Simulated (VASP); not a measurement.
SnTeS, 3 atoms in the cell. The cell holds a slab with vacuum, 3 atoms: a = 3.897 Å, b = 4.044 Å, c = 30.149 Å, α = 90.00°, β = 90.00°, γ = 118.80°.  This cell differs from its parent crystal: uniaxial y strain +5.0%.

* Program: VASP 6.6.1
* Task: single point
* Functional: r2SCAN
* Potentials or basis: VASP PAW PBE potentials, release 64 (Sn_d, S, Te)
* Cutoff: 440 eV
* k mesh: 12 × 12 × 1
* Occupations: fermi-dirac, width 0.02 eV
* Spin: no spin polarisation
* Dipole correction: yes
* Further INCAR settings: ALGO = Normal; EDIFF = 1e-06; NBANDS = 20

Potentials or basis: VASP PAW PBE potentials, release 64 (Sn_d, S, Te).

Launch:

```console
$ cat potpaw_PBE.64/Sn_d/POTCAR potpaw_PBE.64/S/POTCAR potpaw_PBE.64/Te/POTCAR > POTCAR
$ cp INCAR.step1 INCAR
$ mpirun -np 1 vasp_std > vasp.out
$ cp INCAR.step2 INCAR
$ mpirun -np 1 vasp_std > vasp.out
```

Hardware: 1 thread of Oxide Virtual Turin-like Processor, with other jobs on the host.

**Question.** How long does it take, and how much memory?

**Answer.** Wall time 41 min on 1 thread of Oxide Virtual Turin-like Processor (shared host), peak memory 0.61 GiB. Counts: k points 43.
